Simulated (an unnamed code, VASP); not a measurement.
# One calculation of Na, two programs

```
Na
1.0
     3.74172    0.00000    0.00000
    -1.87086    3.24042    0.00000
     0.00000    0.00000    6.11270
Na
2
Direct
  0.33333 0.66667 0.25000
  0.66667 0.33333 0.75000
```

Change from the starting cell: volume scaled by 0.98.

Alike in both runs: task single point; functional PBE; k mesh 13 × 13 × 7; occupations fermi-dirac, width 0.05 eV; no spin polarisation.

|  | VASP | unnamed code |
| --- | --- | --- |
| version | VASP 6.6.1 | unnamed code |
| potentials or method | VASP PAW PBE potentials, release 64 (Na_pv), cutoff 520 eV | all-electron LAPW, scalar-relativistic |

|  | VASP | unnamed code | unnamed code less VASP |
| --- | --- | --- | --- |
| pressure (GPa) | 0.0 | 0.0 | +0.01 |
| traceless stress, the component that is largest in VASP (GPa) | 0.08 | 0.08 | 0.000 |

The unnamed code ran all-electron here, and VASP with PAW potentials.

Time and hardware:

- unnamed code: 3.3 s of wall time on 1 thread of an Intel Xeon 6975P-C (Granite Rapids), started by `dft run input.yaml --threads 1 --pin off --max-ram 3072MiB --backend cpu --events-out ev --progress --plain --runs-dir out`.

Each time is that of a single run on a shared host, so it is rough. A run may also have computed things that aren't shown. The unnamed code was a development build. These times show the scale of the cost.
